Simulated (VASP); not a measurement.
# Cl (Im-3m) in VASP: a series of runs, part 2 of 2

VASP 6.6.1. The steps go on from the part before.

## 3. Relaxation of cell and atoms, PBE, target pressure 11 GPa, at which the enthalpy is minimised

This run uses another cell than the first one, of 17.15 Å³/atom.

INCAR

```
ALGO = Normal
EDIFF = 1E-7
EDIFFG = -0.005
ENCUT = 500
GGA = PE
GGA_COMPAT = False
IBRION = 2
ISIF = 3
ISMEAR = -1
LASPH = True
LCHARG = False
LREAL = False
LWAVE = False
NELM = 120
NELMIN = 4
NSW = 60
PREC = Accurate
PSTRESS = 110.0
SIGMA = 0.05
```

KPOINTS

```
k-points
0
Gamma
  16 16 16
```

POSCAR

```
Cl
1.0
   -1.6245751127      1.6245751127      1.6245751127
    1.6245751127     -1.6245751127      1.6245751127
    1.6245751127      1.6245751127     -1.6245751127
Cl
1
Direct
    0.0000000000      0.0000000000      0.0000000000
```

Potentials or basis: VASP PAW PBE potentials, release 64 (Cl).

Run with:

```console
cat potpaw_PBE.64/Cl/POTCAR > POTCAR
mpirun -np 1 vasp_std > vasp.out
```

OUTCAR:

```text
EDIFF = 1E-7
   EDIFFG = -0.005
   ENCUT = 500
   GGA = PE
   IBRION = 2
   ISIF = 3
   ISMEAR = -1
   LASPH = True
   LREAL = False
   NELM = 120
   NELMIN = 4
   NSW = 60
   PREC = Accurate
   PSTRESS = 110.0

 ion  position               nearest neighbor table
   1  0.000  0.000  0.000-

  LATTYP: Found a body centered cubic cell.
 ALAT       =     3.2491502254

  Lattice vectors:

 A1 = (  -1.6245751127,   1.6245751127,   1.6245751127)
 A2 = (   1.6245751127,  -1.6245751127,   1.6245751127)
 A3 = (   1.6245751127,   1.6245751127,  -1.6245751127)

Analysis of symmetry for initial positions (statically):
=====================================================================
 Subroutine PRICEL returns:
 Original cell was already a primitive cell.

 Routine SETGRP: Setting up the symmetry group for a
 body centered cubic supercell.

 Subroutine GETGRP returns: Found 48 space group operations
 (whereof 48 operations were pure point group operations)
 out of a pool of 48 trial point group operations.

[... 167 lines left out ...]
  --------------------------------------------------------------------------------------
  -------------------------------------------------------------------------------------
  Total        1.3041630      1.3041630      1.3041630      0.0000000     -0.0000000     -0.0000000
  in kB      121.8324765    121.8324765    121.8324765      0.0000000     -0.0000000     -0.0000000
  external PRESSURE =      11.8324765 kB  Pullay stress =     110.0000000 kB
[... 61 lines left out ...]
--------------------------------------- Ionic step        3  -------------------------------------------

 number of electron       7.0000001 magnetization

 Free energy of the ion-electron system (eV)
  ---------------------------------------------------
  ext. energy  EPLUGINS =         0.00000000
  ---------------------------------------------------
  free energy    TOTEN  =        -0.85472765 eV

  energy without entropy =       -0.84233453  energy(sigma->0) =       -0.84853109

 E-fermi :   4.4185     XC(G=0): -10.5498

 val. band max:        4.4140581992   @ k =   0.2500   0.2500   0.0000
 cond. band min:       4.4384314542   @ k =  -0.1875   0.1875   0.1250
 fundamental gap:      0.0243732550
 Fermi energy:         4.4184816525

 k-point     1 :       0.0000    0.0000    0.0000
  band No.  band energies     occupation
      1     -12.5676      2.00000
      2       5.3817      0.00000
      3       5.3817      0.00000
      4       5.3817      0.00000
      5      15.8378      0.00000
      6      18.4463      0.00000
      7      18.4463      0.00000
[... 221 lines left out ...]
 k-point    24 :       0.2500    0.1875    0.0000
  band No.  band energies     occupation
      1     -10.3954      2.00000
      2      -0.0810      2.00000
      3       2.6159      2.00000
      4       4.5515      0.13064
      5      15.0930      0.00000
      6      16.3708      0.00000
      7      19.9269      0.00000

 [... further k-points ...]

------------------------ aborting loop because EDIFF is reached ----------------------------------------

  FORCE on cell =-STRESS in cart. coord.  units (eV):
  Direction    XX          YY          ZZ          XY          YZ          ZX
  --------------------------------------------------------------------------------------
  -------------------------------------------------------------------------------------
  Total        1.1943725      1.1943725      1.1943725      0.0000000      0.0000000     -0.0000000
  in kB      110.0282708    110.0282708    110.0282708      0.0000000      0.0000000     -0.0000000
  external PRESSURE =       0.0282708 kB  Pullay stress =     110.0000000 kB
[... 20 lines left out ...]
  energy  without entropy=       -0.8423345343  energy(sigma->0) =       -0.84853109

  enthalpy is  TOTEN    =         0.3393379373 eV   P V=        1.1940655896

 reached required accuracy - stopping structural energy minimisation
```

OSZICAR:

```text
N       E                     dE             d eps       ncg     rms          rms(c)
DAV:   1     0.195819114370E+02    0.19582E+02   -0.31789E+03  2065   0.760E+02
DAV:   2    -0.487645309036E+00   -0.20070E+02   -0.19614E+02  2877   0.113E+02
[... 19 lines left out ...]
       N       E                     dE             d eps       ncg     rms          rms(c)
DAV:   1    -0.855280648830E+00    0.45182E-02   -0.15323E-02  2044   0.103E+00    0.143E-01
DAV:   2    -0.854828286597E+00    0.45236E-03   -0.69897E-04  2303   0.213E-01    0.594E-02
DAV:   3    -0.854723142195E+00    0.10514E-03   -0.39335E-04  2240   0.146E-01    0.517E-02
DAV:   4    -0.854728289358E+00   -0.51472E-05   -0.36332E-06  2926   0.197E-02    0.453E-03
DAV:   5    -0.854727657762E+00    0.63160E-06   -0.70274E-07  2198   0.609E-03    0.347E-03
DAV:   6    -0.854727652317E+00    0.54453E-08   -0.12412E-08  1246   0.134E-03
   3 F= 0.33933794E+00 E0= 0.34553450E+00  d E =-.880071E-03
```

CONTCAR:

```text
Cl
   1.00000000000000
    -1.6321573671921634    1.6321573671921634    1.6321573671921634
     1.6321573671921634   -1.6321573671921634    1.6321573671921634
     1.6321573671921634    1.6321573671921634   -1.6321573671921634
  Cl
     1
Direct
     0.0000000000000000    0.0000000000000000    0.0000000000000000

  0.00000000E+00  0.00000000E+00  0.00000000E+00
```

It took 22 s on 1 thread of Intel Xeon 8481C, shared host; peak memory 0.14 GiB.

Results:

| Item | Value |
| --- | --- |
| Free energy | -0.8547 eV |
| Relaxed volume | 17.39 Å³/atom |
| Relaxed cell | a = 2.827 Å, b = 2.827 Å, c = 2.827 Å, α = 109.47°, β = 109.47°, γ = 109.47° |
| Space group after relaxing (to 0.1 Å) | Im-3m (No. 229) |
| Energy change on relaxing (the run minimises the enthalpy) | -17.4 meV/atom |
| Ionic steps | 3 |
| Pressure after relaxing | 11.0 GPa |
| Band gap on the k mesh | zero (an odd number of electrons rules out a gap without spin polarisation) |

The path:
```tsv
step	energy change (eV)	largest force (eV/Å)	pressure (GPa)	volume (Å³)
1	0.0000	0.0000	12.18	17.15
2	-0.0225	0.0000	10.65	17.47
3	-0.0174	0.0000	11.00	17.39
```

Final structure:
```
CELL_PARAMETERS angstrom
-1.63216 1.63216 1.63216
1.63216 -1.63216 1.63216
1.63216 1.63216 -1.63216
ATOMIC_POSITIONS crystal
Cl 0.00000 0.00000 0.00000
```

Levels at points of the mesh, in eV from the Fermi level:
```csv
k point,band 2,band 3,band 4,band 5,band 6,band 7
"(0.00, 0.00, 0.00)",0.96,0.96,0.96,11.42,14.03,14.03
"(0.50, 0.00, 0.00)",-6.09,-1.01,0.59,8.78,10.55,18.77
"(0.50, 0.50, 0.50)",-3.40,-3.40,-3.40,6.70,6.70,22.59
```

Caveat: the cell is relaxed towards a set pressure, so the run minimises the enthalpy, not the energy; an odd number of electrons without spin polarisation forces a metal; a magnetic or distorted state may lie lower.

## 4. Relaxation of cell and atoms, PBE, target pressure 11 GPa, at which the enthalpy is minimised

INCAR

```
SYSTEM = Cl
ALGO = Normal ; EDIFF = 1E-7
EDIFFG = -0.005 ; ENCUT = 500
GGA = PE ; GGA_COMPAT = .FALSE.
IBRION = 2 ; ISIF = 3
ISMEAR = -1 ; LASPH = .TRUE.
LCHARG = .FALSE. ; LREAL = .FALSE.
LWAVE = .FALSE. ; NELM = 120
NELMIN = 4 ; NSW = 32
PREC = Accurate ; PSTRESS = 110.0
SIGMA = 0.05
```

KPOINTS

```
k-points
0
G
  16 16 16
  0 0 0
```

POSCAR

```
Cl
1.0
   -1.6335224283      1.6335224283      1.6335224283
    1.6335224283     -1.6335224283      1.6335224283
    1.6335224283      1.6335224283     -1.6335224283
Cl
1
Direct
    0.0000000000      0.0000000000      0.0000000000
```

Run with:

```console
cat potpaw_PBE.64/Cl/POTCAR > POTCAR
mpirun -np 1 vasp_std > vasp.out
```

It took 20 s on 1 thread of Intel Xeon 8481C, shared host; peak memory 0.14 GiB.

It converged, with:

```
Free energy                                                : -0.8551 eV
Relaxed volume                                             : 17.39 Å³/atom
Relaxed cell                                               : a = 2.827 Å, b = 2.827 Å, c = 2.827 Å, α = 109.47°, β = 109.47°, γ = 109.47°
Space group after relaxing (to 0.1 Å)                      : Im-3m (No. 229)
Energy change on relaxing (the run minimises the enthalpy) : +2.9 meV/atom
Ionic steps                                                : 3
Pressure after relaxing                                    : 11.0 GPa
Band gap on the k mesh                                     : zero (an odd number of electrons rules out a gap without spin polarisation)
```

The path:
| step | energy change (eV) | largest force (eV/Å) | pressure (GPa) | volume (Å³) |
| --- | --- | --- | --- | --- |
| 1 | 0.0000 | 0.0000 | 10.80 | 17.44 |
| 2 | 0.0037 | 0.0000 | 11.06 | 17.38 |
| 3 | 0.0029 | 0.0000 | 11.00 | 17.39 |

Final structure:
```yaml
crystal:
  lattice:
    - [-1.63220, 1.63220, 1.63220]
    - [1.63220, -1.63220, 1.63220]
    - [1.63220, 1.63220, -1.63220]
  atoms:
    - { symbol: Cl, position: [0.00000, 0.00000, 0.00000] }
```

Levels at points of the mesh, in eV from the Fermi level:
```csv
k point,band 2,band 3,band 4,band 5,band 6,band 7
"(0.00, 0.00, 0.00)",0.96,0.96,0.96,11.42,14.03,14.03
"(0.50, 0.00, 0.00)",-6.09,-1.01,0.59,8.78,10.55,18.77
"(0.50, 0.50, 0.50)",-3.40,-3.40,-3.40,6.70,6.70,22.59
```

Caveat: the cell is relaxed towards a set pressure, so the run minimises the enthalpy, not the energy; an odd number of electrons without spin polarisation forces a metal; a magnetic or distorted state may lie lower.

## 5. Summary

| task | cell | gap on the mesh (eV) | pressure (GPa) |
| --- | --- | --- | --- |
| single point | a = 2.829 Å, angles 109.5°, 1 atom | none | 10.8 |
| relaxation of cell and atoms | relaxed to 11 GPa from a = 2.814 Å, angles 109.5°, 1 atom | none | 11.0 |
| relaxation of cell and atoms | relaxed to 11 GPa from a = 2.829 Å, angles 109.5°, 1 atom | none | 11.0 |

Alike in all rows: level PBE; potentials or basis VASP PAW PBE potentials, release 64 (Cl); no spin polarisation; k mesh 16 × 16 × 16; cutoff (eV) 500; smearing fermi-dirac 0.05 eV.

Caveats: an odd number of electrons without spin polarisation forces a metal; a magnetic or distorted state may lie lower; the cell is relaxed towards a set pressure, so the run minimises the enthalpy, not the energy (at least some runs); the cell stands under pressure (at least some runs).

Absolute energies hang on the potentials; compare differences alone.

The gap in the log of VASP goes by the Fermi energy; the results here count the filled bands.